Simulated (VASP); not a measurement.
Here is a VASP 6.6.1 calculation.

Contents of INCAR:

```
PREC = Accurate
ENCUT = 600
EDIFF = 1E-6
ISMEAR = 0
SIGMA = 0.1
LREAL = F
LASPH = T
NELM = 200
ALGO = Normal
ISIF = 2
LWAVE = F
LCHARG = F
GGA = PE
NBANDS = 20
GGA_COMPAT = F
LMAXMIX = 6
```

Contents of KPOINTS:

```
Automatic mesh
0
Gamma
  6 6 6
```

File POSCAR:

```
PrBe3Si
1.0
   -1.9097607211      1.9097607211      4.9637280433
    1.9097607211     -1.9097607211      4.9637280433
    1.9097607211      1.9097607211     -4.9637280433
Pr Be Si
1 3 1
Direct
    0.0000000000      0.0000000000      0.0000000000
    0.6205777381      0.6205777381      0.0000000000
    0.3794222619      0.3794222619      0.0000000000
    0.7500000000      0.2500000000      0.5000000000
    0.2500000000      0.7500000000      0.5000000000
```

Potentials or basis: VASP PAW PBE potentials, release 64 (Pr, Be, Si).

Launch:

```console
$ cat potpaw_PBE.64/Pr/POTCAR potpaw_PBE.64/Be/POTCAR potpaw_PBE.64/Si/POTCAR > POTCAR
$ mpirun -np 1 vasp_std > vasp.out
```

Predict the largest force.

0.094 eV/Å.

Predict the pressure.

-4.8 GPa.

Predict the band gap on the k mesh.

zero (an odd number of electrons rules out a gap without spin polarisation).

Stress tensor (GPa, compression positive):
```
-3.68  0.00  0.00
 0.00 -3.68  0.00
 0.00  0.00 -6.94
```

Caveat: the cell stands under tension; spin-orbit coupling is left out, which moves the levels of the heavy elements; semilocal functionals describe open f shells poorly, which spoils levels, moments and volumes. Spin polarisation is off, so any magnetic state and its effect on volume and gap are missing.

Cost: the PBE single point behind this (5 atoms in its input) took 3.7 min of wall time on one MPI rank of Intel Xeon (Emerald Rapids). The host was shared with other jobs.
